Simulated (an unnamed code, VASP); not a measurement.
## MoS2: VASP beside the unnamed code

```
Mo S
1.0
     1.59674    0.92188    6.85314
    -1.59674    0.92188    6.85314
     0.00000   -1.84375    6.85314
Mo S
1 2
Direct
  0.00000 0.00000 0.00000
  0.74378 0.74378 0.74378
  0.25622 0.25622 0.25622
```

Alike in both runs: functional PBE; k mesh 18 × 18 × 18; occupations fermi-dirac, width 0.15 eV; no spin polarisation.

The unnamed code relaxed the structure, and its values are those at the end. VASP's run is a single point on that final structure, the one shown.

```csv
,VASP,unnamed code
version,VASP 6.6.1,unnamed code
potentials or method,"VASP PAW PBE potentials, release 64 (Mo_sv, S)","scalar-relativistic, plane waves, PAW"
plane-wave cutoff (eV),520,420
valence electrons in the cell,26,26
```

```csv
,VASP,unnamed code,unnamed code less VASP
gap on the k mesh at the Fermi level (eV),none,none,-
pressure (GPa),-0.1,0.0,+0.09
rms of the force components (eV/Å),0.004,0.000,-0.0039
```

A gap of «none» marks a metal or a gap that the smearing closes. The functional is the same, so the differences come from potentials, cutoffs and numerics.

How long it took:

- unnamed code: 186 s of wall time on 1 thread of an Intel Xeon at 2.7 GHz, started by `dft run input.yaml --threads 1 --pin off --max-ram 2560MiB --backend cpu --events-out ev --progress --plain --runs-dir out`.

Each run was timed once on a host shared with other jobs, which can slow it. The unnamed code's time covers its whole relaxation, of 6 steps. The unnamed code was a development build. These times show the scale of the cost.
